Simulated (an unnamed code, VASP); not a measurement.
# SiTeS in VASP and in the unnamed code

```
CELL_PARAMETERS angstrom
3.10202 0.00000 0.00000
0.00000 3.10202 0.00000
0.00000 0.00000 8.10699
ATOMIC_POSITIONS crystal
Si 0.00000 0.00000 0.68867
Te 0.50000 0.50000 0.06275
S 0.50000 0.50000 0.55868
```

Alike in both runs: functional PBE; k mesh 14 × 14 × 6; occupations gaussian, width 0.1 eV; no spin polarisation.

The unnamed code relaxed the structure, and its values are those at the end. VASP's run is a single point on that final structure, the one shown.

|  | VASP | unnamed code |
| --- | --- | --- |
| version | VASP 6.6.1 | unnamed code |
| potentials or method | VASP PAW PBE potentials, release 64 (Si, Te, S) | scalar-relativistic, plane waves, PAW |
| plane-wave cutoff (eV) | 520 | 420 |
| valence electrons in the cell | 16 | 26 |

```csv
,VASP,unnamed code,unnamed code less VASP
gap on the k mesh at the Fermi level (eV),none,none,-
pressure (GPa),-0.1,0.0,+0.09
rms of the force components (eV/Å),0.006,0.001,-0.0051
```

A gap of «none» marks a metal or a gap that the smearing closes. The functional is the same, so the differences come from potentials, cutoffs and numerics. VASP's potentials hold 16 valence electrons a cell and the unnamed code's 26, so a difference there can come from the potentials and not from the codes.

Neither program's run includes spin-orbit coupling.

How long it took:

|  | VASP | unnamed code |
| --- | --- | --- |
| wall time | not given | 263 s |
| run on | 1 core | 1 thread |
| processor | Intel Xeon 8259CL | Intel Xeon at 2.5 GHz (Skylake/Cascade Lake) |
| launch command | `mpirun -np 1 vasp_std > vasp.out` | `dft run input.yaml --threads 1 --pin off --max-ram 2560MiB --backend cpu --events-out ev --progress --plain --runs-dir out` |

Each time is that of a single run on a shared host, so it is rough. The unnamed code's time covers its whole relaxation, of 7 steps. The unnamed code was a development build.
